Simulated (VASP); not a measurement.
## P: single point with PBEsol+D3(BJ)

The system is P.

```
P
1.0
     2.28614    0.00000    0.00000
     0.00000    2.28614    0.00000
     0.00000    0.00000    2.28614
P
1
Direct
  0.00000 0.00000 0.00000
```

This isn't the form of P at room conditions, which is orthorhombic.

```
Program             : VASP 6.6.1
Task                : single point
Functional          : PBEsol
Dispersion          : D3(BJ)
Potentials or basis : VASP PAW PBE potentials, release 64 (P)
Cutoff              : 500 eV
k mesh              : 18 × 18 × 18
Occupations         : gaussian, width 0.1 eV
Spin                : no spin polarisation
```

```yaml
Pressure: 25.2 GPa
Band_gap_on_the_k_mesh: zero (an odd number of electrons rules out a gap without spin polarisation)
Dispersion_energy_per_atom: -0.476 eV
```

Levels at points of the mesh, in eV from the Fermi level:
```
           k point  band 1  band 2  band 3  band 4  band 5  band 6
(0.00, 0.00, 0.00)  -18.62    6.25    6.25    6.25    6.62    6.62
(0.50, 0.00, 0.00)  -13.18  -10.47    9.68   10.02   10.02   15.32
(0.50, 0.50, 0.00)   -7.14   -6.22   -6.22   -0.36   13.60   18.39
(0.50, 0.50, 0.50)   -2.29   -2.29   -2.29    1.03    4.00    4.00
```

It took 13 s on 1 thread of Intel Xeon 8481C, with other jobs on the host, peak memory 0.13 GiB.

Caveat: the cell stands under pressure; the PAW data sets were made with another functional, which shifts forces and pressure a little; an odd number of electrons without spin polarisation forces a metal; a magnetic or distorted state may lie lower.
